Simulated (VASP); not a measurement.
Input of a VASP 6.6.1 run:

Contents of INCAR:

```
PREC     = Accurate       # precision mode
ENCUT    = 840            # plane-wave cutoff, eV
EDIFF    = 1E-6           # SCF threshold, eV
ISMEAR   = 0              # smearing method
SIGMA    = 0.1            # smearing width, eV
LREAL    = F              # projectors in reciprocal space
LASPH    = T              # aspherical terms in the spheres
NELM     = 200            # most SCF steps
ALGO     = Normal         # electronic algorithm
ISIF     = 2              # what is computed and relaxed
LWAVE    = F              # write WAVECAR
LCHARG   = F              # write CHGCAR
ISPIN    = 2              # spin polarisation
MAGMOM   = 0 1            # initial moments
LORBIT   = 11             # projections on sites
GGA      = PE             # functional
NBANDS   = 19             # bands
GGA_COMPAT= F
```

KPOINTS

```
Automatic mesh
0
Gamma
  6 6 8
```

The input POSCAR:

```
MgO
1.0
    3.6416115100      0.0000000000      0.0000000000
    0.0000000000      3.6416115100      0.0000000000
    0.0000000000      0.0000000000      2.4136713000
Mg O
1 1
Direct
    0.5000000000      0.5000000000      0.0000000000
    0.0000000000      0.0000000000      0.0000000000
```

Potentials or basis: VASP PAW PBE potentials, release 64 (Mg_sv, O).

Launch:

```bash
$ cat potpaw_PBE.64/Mg_sv/POTCAR potpaw_PBE.64/O/POTCAR > POTCAR
$ mpirun -np 1 vasp_std > vasp.out
```

**Question.** Estimate the net moment.

**Answer.** 0.00 μB per cell.

**Question.** Estimate the band gap on the k mesh.

**Answer.** Zero (filled and empty bands overlap).

**Question.** What does it give for the pressure?

**Answer.** -10.4 GPa.

Stress tensor (GPa, compression positive):
```
-33.21   0.00   0.00
  0.00 -33.21   0.00
  0.00   0.00  35.32
```

Caveat: the stress differs along the axes, from -33 to 35 GPa.

The PBE single point behind this (2 atoms in its input) took 57 s of wall time on one MPI rank of Intel Xeon 6975P-C (Granite Rapids). The host was shared with other jobs.
